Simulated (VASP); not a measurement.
Wanted: the native input for a VASP 6.6.1 run.

```yaml
Task: single point
Functional: PBE
Dispersion: D3(BJ)
Potentials_or_basis: VASP PAW PBE potentials, release 64 (Si, Ge_d)
Cutoff: 410 eV
k_mesh: 9 × 9 × 1
Occupations: gaussian, width 0.1 eV
Spin: no spin polarisation
Dipole_correction: yes
Further_INCAR_settings: ALGO = Normal; EDIFF = 1e-06; NBANDS = 26; NELMDL = -8
```

The structure of SiGe lies in POSCAR:

```
SiGe
1.0
    3.9206516688      0.0000000000      0.0000000000
   -1.9603258344      3.3953839446      0.0000000000
    0.0000000000      0.0000000000     18.6760188852
Si Ge
2 2
Direct
    0.3333333333      0.6666666667      0.2724354411
    0.3333333333      1.1666666667      0.5288075015
    0.6666666667      0.3333333333      0.2409507094
    0.6666666667      0.8333333333      0.4973227699
```

One way to write it, as run:

INCAR

```
PREC = Accurate
ENCUT = 410
EDIFF = 1E-6
ISMEAR = 0
SIGMA = 0.1
LREAL = F
LASPH = T
NELM = 120
ALGO = Normal
ISIF = 2
LWAVE = F
LCHARG = F
LDIPOL = T
IDIPOL = 3
DIPOL = 0.5 0.5 0.385
GGA = PE
IVDW = 12
NBANDS = 26
GGA_COMPAT = F
NELMDL = -8
```

KPOINTS

```
regular mesh
0
Gamma
  9 9 1
```

Potentials or basis: VASP PAW PBE potentials, release 64 (Si, Ge_d).

The run is started by

```console
$ cat potpaw_PBE.64/Si/POTCAR potpaw_PBE.64/Ge_d/POTCAR > POTCAR
$ mpirun -np 1 vasp_std > vasp.out
```

Results of the run:

| Property | Result |
| --- | --- |
| Largest force | 0.133 eV/Å |
| Band gap on the k mesh | 0.12 eV, direct |
| Dispersion energy per atom | -0.212 eV |

Wall time 99 s on 1 thread of Intel(R) Xeon(R) 6975P-C (Granite Rapids), on a shared host, peak memory 0.36 GiB.
